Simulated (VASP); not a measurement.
Write the native input for VASP 6.6.1 that does the following.

```
Task                   : single point
Functional             : LDA
Potentials or basis    : VASP PAW LDA potentials, release 64 (Si, Li_sv)
Cutoff                 : 520 eV
k mesh                 : 2 × 2 × 2
Occupations            : gaussian, width 0.05 eV
Spin                   : collinear spin, zero start
Starting moments       : [0.0, 0.0, 0.0, 0.0, 0.0, 0.0, 0.0, 0.0, 0.0, 0.0, 0.0, 0.0, 0.0, 0.0, 0.0, 0.0, 0.0] μB
Dipole correction      : no
Further INCAR settings : LREAL = Auto; ALGO = Normal; EDIFF = 1e-06; NBANDS = 52
```

The structure of LiSi16 (a cell with a defect) lies in POSCAR:

```
LiSi16
1.0
    0.0000000000      5.4300000000      5.4300000000
    5.4300000000      0.0000000000      5.4300000000
    5.4300000000      5.4300000000      0.0000000000
Si Li
16 1
Direct
    0.0006395028      0.0041809392     -0.0027713628
    0.1211156538      0.1392510129      0.1241618785
    0.0027224678      0.0049771639      0.5050860037
    0.1385569982      0.1238411602      0.6239501842
   -0.0163340700      0.5058068140      0.0059154696
    0.1179063536      0.6217897790      0.1218984346
    0.0006396869      0.4971197974      0.5042895948
    0.1211160221      0.6240532228      0.6393594843
    0.4982777164      0.0069802947      0.0021484346
    0.6265880295      0.1270143646      0.1285874770
    0.5108310313      0.0002590239      0.5003686004
    0.6286267956      0.1273369245      0.6274463168
    0.4955729282      0.5015484346      0.0016580110
    0.6146979742      0.6304725599      0.1305821363
    0.4982777164      0.5020390424      0.5070898711
    0.6265883057      0.6284778085      0.6271238490
    0.2025831492      0.7650973297      0.2652058011
```

The input as run:

INCAR

```
SYSTEM = LiSi16
PREC = Accurate ; ENCUT = 520
EDIFF = 1E-6 ; ISMEAR = 0
SIGMA = 0.05 ; LREAL = Auto
LASPH = .True. ; NELM = 150
ALGO = Normal ; ISIF = 2
LWAVE = .False. ; LCHARG = .True.
ISPIN = 2 ; MAGMOM = 0 0 0 0 0 0 0 0 0 0 0 0 0 0 0 0 0
LORBIT = 11 ; GGA = CA
LELF = .True. ; LVHAR = .True.
NBANDS = 52
```

KPOINTS

```
regular mesh
0
Gamma
  2 2 2
  0 0 0
```

Potentials or basis: VASP PAW LDA potentials, release 64 (Si, Li_sv).

Run with:

```sh
$ cat potpaw_LDA.64/Si/POTCAR potpaw_LDA.64/Li_sv/POTCAR > POTCAR
$ mpirun -np 1 vasp_std > vasp.out
```

It gave:

```json
{
  "Largest force": "0.450 eV/Å",
  "Net moment": "0.00 μB per cell",
  "Valence electrons inside the program's atomic spheres": "Si 1.70, 1.72, 1.71 (each value once); Li 2.15"
}
```

Caveat: the k points lie up to 0.50 Å⁻¹ apart; no moment was typed at the start, so none could form.

It took 5.4 min on 1 thread of Oxide Virtual Turin-like Processor, on a shared host, peak memory 0.42 GiB.
